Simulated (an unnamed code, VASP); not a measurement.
# Mg5CdO6: VASP beside the unnamed code

```
CELL_PARAMETERS angstrom
3.09663 0.00000 0.00000
0.00000 3.09663 0.00000
0.00000 0.00000 13.12088
ATOMIC_POSITIONS crystal
Mg 0.00000 0.00000 0.00000
Mg 0.50000 0.50000 0.15876
Mg 0.00000 0.00000 0.32003
Mg 0.00000 0.00000 0.67997
Mg 0.50000 0.50000 0.84123
Cd 0.50000 0.50000 0.50000
O 0.00000 0.00000 0.15937
O 0.50000 0.50000 0.31718
O 0.00000 0.00000 0.50000
O 0.50000 0.50000 0.68282
O 0.00000 0.00000 0.84063
O 0.50000 0.50000 0.00000
```

Alike in both runs: task single point; functional PBE; k mesh 6 × 6 × 2; occupations gaussian, width 0.1 eV; no spin polarisation.

|  | VASP | unnamed code |
| --- | --- | --- |
| version | VASP 6.6.1 | unnamed code |
| potentials or method | VASP PAW PBE potentials, release 64 (Mg, Cd, O) | scalar-relativistic, plane waves, PAW |
| plane-wave cutoff (eV) | 520 | 420 |
| valence electrons in the cell | 58 | 106 |

|  | VASP | unnamed code | unnamed code less VASP |
| --- | --- | --- | --- |
| gap on the k mesh at the Fermi level (eV) | 1.39 | 1.41 | +0.015 |
| least direct gap on the mesh (eV) | 2.75 | 2.78 | +0.029 |
| pressure (GPa) | -0.1 | 0.0 | +0.07 |
| traceless stress, the component that is largest in VASP (GPa) | -0.22 | 0.02 | +0.242 |
| rms of the force components (eV/Å) | 0.008 | 0.002 | -0.0063 |

Atom by atom the forces differ by 0.009 eV/Å (rms over components). VASP's potentials hold 58 valence electrons a cell and the unnamed code's 106, so a difference there can come from the potentials and not from the codes.

How long it took:

- unnamed code: 2.6 s of wall time on 4 threads of an Intel Xeon Platinum 8259CL (Skylake/Cascade Lake), started by `dft run input.yaml --threads 4 --pin off --max-ram 8192MiB --backend cpu --events-out ev --progress --plain --runs-dir out`.

Each run was timed once on a shared host, so it is rough. A run may also have computed things that aren't shown. The unnamed code was a development build.
